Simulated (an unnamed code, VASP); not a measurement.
# Al4As: VASP beside the unnamed code

File INCAR:

```
PREC = Accurate ; ENCUT = 600
EDIFF = 1E-6 ; ISMEAR = 0
SIGMA = 0.1 ; LREAL = F
LASPH = T ; NELM = 100
ALGO = Fast ; ISIF = 3
LWAVE = F ; LCHARG = F
GGA = PE ; IBRION = 2
NSW = 90 ; EDIFFG = -0.04
```

KPOINTS

```
Automatic mesh
0
Gamma
  4 4 4
```

The input POSCAR:

```
Al4As
1.0
   -2.7397346000      2.7397346000      2.7397346000
    2.7397346000     -2.7397346000      2.7397346000
    2.7397346000      2.7397346000     -2.7397346000
Al As
4 1
Direct
    0.5000000000      0.5000000000      0.5000000000
    0.5000000000      0.0000000000      0.0000000000
    0.0000000000      0.0000000000      0.5000000000
    0.0000000000      0.5000000000      0.0000000000
    0.0000000000      0.0000000000      0.0000000000
```

Input for the unnamed code:

```yaml
crystal:
  lattice:
    - [-2.7397346, 2.7397346, 2.7397346]
    - [2.7397346, -2.7397346, 2.7397346]
    - [2.7397346, 2.7397346, -2.7397346]
  atoms:
    - { symbol: Al, position: [0.5, 0.5, 0.5] }
    - { symbol: Al, position: [0.5, 0.0, 0.0] }
    - { symbol: Al, position: [0.0, 0.0, 0.5] }
    - { symbol: Al, position: [0.0, 0.5, 0.0] }
    - { symbol: As, position: [0.0, 0.0, 0.0] }
basis:
  ecutwfc: 420
kpoints:
  mp_grid: { grid: [4, 4, 4] }
hamiltonian:
  xc: pbe
scf:
  occupations: { method: gaussian, width: 0.1 }
  lower_state_search: "off"
output:
  forces: true
  stress: true
  eigenvalues: true
relax:
  adjacent_minimum: "off"
  f_tol: 0.04
  max_steps: 70
  cell: { stress_tol: 0.4 }
```

Change from the starting cell: species swapped into the Hg4Pt type (Im-3m, No. 229).

Alike in both runs: task relaxation of cell and atoms; functional PBE; k mesh 4 × 4 × 4; occupations gaussian, width 0.1 eV; no spin polarisation.

```csv
,VASP,unnamed code
version,VASP 6.6.1,unnamed code
potentials or method,"VASP PAW PBE potentials, release 64 (Al, As), cutoff 600 eV","scalar-relativistic, plane waves, PAW"
valence electrons in the cell,17,27
```

```csv
,VASP,unnamed code,unnamed code less VASP
"gap on the k mesh at the Fermi level, each at its own relaxed structure (eV)",none,none,-
relaxed volume (Å³/atom),21.59,21.42,-0.167
relaxed length of the cell vector where the two differ most in proportion (Å),5.195,5.182,-0.0135
```

A gap of «none» marks a metal or a gap that the smearing closes. VASP's potentials hold 17 valence electrons a cell and the unnamed code's 27, so a difference there can come from the potentials and not from the codes.

The k mesh is coarse, so the values compare programs but aren't converged. Noted on VASP's run: the volume moved by over 15 %.

Cost of the runs:

- unnamed code: 4.2 s of wall time on 1 thread of an Intel Xeon 6975P-C (Granite Rapids), started by `dft run input.yaml --threads 1 --pin off --max-ram 2560MiB --backend cpu --events-out ev --progress --plain --runs-dir out`.

Each run was timed once on a shared host, so it is rough. The unnamed code's time covers its whole relaxation, of 6 steps. The unnamed code was a development build. These times show the scale of the cost.
